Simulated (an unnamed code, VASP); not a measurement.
# NbPO4 in VASP and in the unnamed code

```
Nb P O
1.0
     0.00000    3.09967    3.09967
     3.09967    0.00000    3.09967
     3.09967    3.09967    0.00000
Nb P O
1 1 4
Direct
  0.00000 0.00000 0.00000
  0.25000 0.25000 0.25000
  0.62638 0.62638 0.12085
  0.62638 0.12085 0.62638
  0.12085 0.62638 0.62638
  0.62638 0.62638 0.62638
```

Change from the starting cell: species swapped into the YInCu4 type (F-43m, No. 216).

Alike in both runs: functional PBE; k mesh 10 × 10 × 10; occupations gaussian, width 0.1 eV; collinear spin.

The unnamed code relaxed the structure, and its values are those at the end. VASP's run is a single point on that final structure, the one shown.

|  | VASP | unnamed code |
| --- | --- | --- |
| version | VASP 6.6.1 | unnamed code |
| potentials or method | VASP PAW PBE potentials, release 64 (Nb_sv, P, O) | scalar-relativistic, plane waves, PAW |
| plane-wave cutoff (eV) | 520 | 420 |
| valence electrons in the cell | 42 | 42 |

|  | VASP | unnamed code | unnamed code less VASP |
| --- | --- | --- | --- |
| gap on the k mesh at the Fermi level (eV) | none | none | - |
| pressure (GPa) | -2.1 | 0.0 | +2.14 |
| rms of the force components (eV/Å) | 0.083 | 0.003 | -0.0800 |
| net moment per atom (μB) | 0.00 | 0.38 | +0.376 |
| size of the moment on the site where the two differ most (μB) | 0.00 | 0.50 | +0.498 |

The net moments are unlike, so the other rows may belong to different states. Site moments also hang on the region over which each program counts them. A gap of «none» marks a metal or a gap that the smearing closes.

How long it took:

|  | VASP | unnamed code |
| --- | --- | --- |
| wall time | not given | 65 s |
| run on | 1 core | 1 thread |
| processor | AMD EPYC 9R45 (Zen 5) | Arm Neoverse V1 |
| launch command | `mpirun -np 1 vasp_std > vasp.out` | `dft run input.yaml --threads 1 --pin off --max-ram 2048MiB --backend cpu --events-out ev --progress --plain --runs-dir out` |

Each time is that of a single run on a host shared with other jobs, which can slow it. The unnamed code's time covers its whole relaxation, of 3 steps. The unnamed code was a development build.
